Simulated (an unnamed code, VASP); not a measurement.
## MnF2: VASP beside the unnamed code

```
CELL_PARAMETERS angstrom
0.00000 2.61798 2.61798
2.61798 0.00000 2.61798
2.61798 2.61798 0.00000
ATOMIC_POSITIONS crystal
Mn 0.00000 0.00000 0.00000
F 0.25000 0.25000 0.25000
F 0.75000 0.75000 0.75000
```

Alike in both runs: task single point; functional r2SCAN; k mesh 10 × 10 × 10; occupations gaussian, width 0.02 eV; collinear spin.

```csv
,VASP,unnamed code
version,VASP 6.6.1,unnamed code
potentials or method,"VASP PAW PBE potentials, release 64 (Mn_pv, F)","scalar-relativistic, plane waves, PAW"
plane-wave cutoff (eV),520,500
valence electrons in the cell,27,29
```

|  | VASP | unnamed code | unnamed code less VASP |
| --- | --- | --- | --- |
| gap on the k mesh at the Fermi level (eV) | 2.67 | 2.65 | -0.017 |
| least direct gap on the mesh (eV) | 2.67 | 2.65 | -0.017 |
| pressure (GPa) | -4.7 | -4.6 | +0.10 |
| net moment per atom (μB) | 1.67 | 1.67 | 0.000 |
| size of the moment on the site where the two differ most (μB) | 4.66 | 4.41 | -0.245 |

VASP's potentials were made for PBE, not for r2SCAN. Site moments also hang on the region over which each program counts them. With one functional, cell and mesh, what is left measures potentials, basis and numerics. VASP's potentials hold 27 valence electrons a cell and the unnamed code's 29, so a difference there can come from the potentials and not from the codes. The unnamed code's warnings: stability check not made.

How long it took:

|  | VASP | unnamed code |
| --- | --- | --- |
| wall time | not given | 37 s |
| run on | 1 core | 1 thread |
| processor | virtual AMD Turin | Arm Neoverse V2 |
| launch command | `mpirun -np 1 vasp_std > vasp.out` | `dft run input.yaml --threads 1 --pin off --max-ram 3072MiB --backend cpu --events-out ev --progress --plain --runs-dir out` |

Each run was timed once on a shared host, so it is rough. A time includes anything else that the run computed. The unnamed code was a development build. These times show the scale of the cost.
